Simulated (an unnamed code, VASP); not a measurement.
**Two plane-wave programs on Sr3CuH2**

```xyz
6
Lattice="5.4603 0.0000 0.0000 -2.7301 4.7287 0.0000 0.0000 0.0000 7.1163" Properties=species:S:1:pos:R:3 pbc="T T T"
Sr    0.0000    3.1525    3.5581
Sr    2.7301    1.5762    0.0000
Sr    2.7301    1.5762    3.5581
Cu    0.0000    3.1525    0.0000
H     0.0000    0.0000    2.4588
H     0.0000    0.0000    4.6575
```

Change from the starting cell: species swapped into the Eu2Ge3Au type (P-6m2, No. 187).

Alike in both runs: functional PBE; k mesh 12 × 12 × 6; occupations gaussian, width 0.1 eV; no spin polarisation.

The unnamed code relaxed the structure, and its values are those at the end. VASP's run is a single point on that final structure, the one shown.

|  | VASP | unnamed code |
| --- | --- | --- |
| version | VASP 6.6.1 | unnamed code |
| potentials or method | VASP PAW PBE potentials, release 64 (Sr_sv, Cu, H) | scalar-relativistic, plane waves, PAW |
| plane-wave cutoff (eV) | 520 | 420 |
| valence electrons in the cell | 43 | 51 |

```csv
,VASP,unnamed code,unnamed code less VASP
gap on the k mesh at the Fermi level (eV),none,none,-
pressure (GPa),0.0,0.0,-0.05
```

A gap of «none» marks a metal or a gap that the smearing closes. VASP's potentials hold 43 valence electrons a cell and the unnamed code's 51, so a difference there can come from the potentials and not from the codes.

How long it took:

- unnamed code: 134 s of wall time on 1 thread of an Arm Neoverse V2, started by `dft run input.yaml --threads 1 --pin off --max-ram 2560MiB --backend cpu --events-out ev --progress --plain --runs-dir out`.

Each time is that of a single run on a host shared with other jobs, which can slow it. The unnamed code's time covers its whole relaxation, of 4 steps. The unnamed code was a development build.
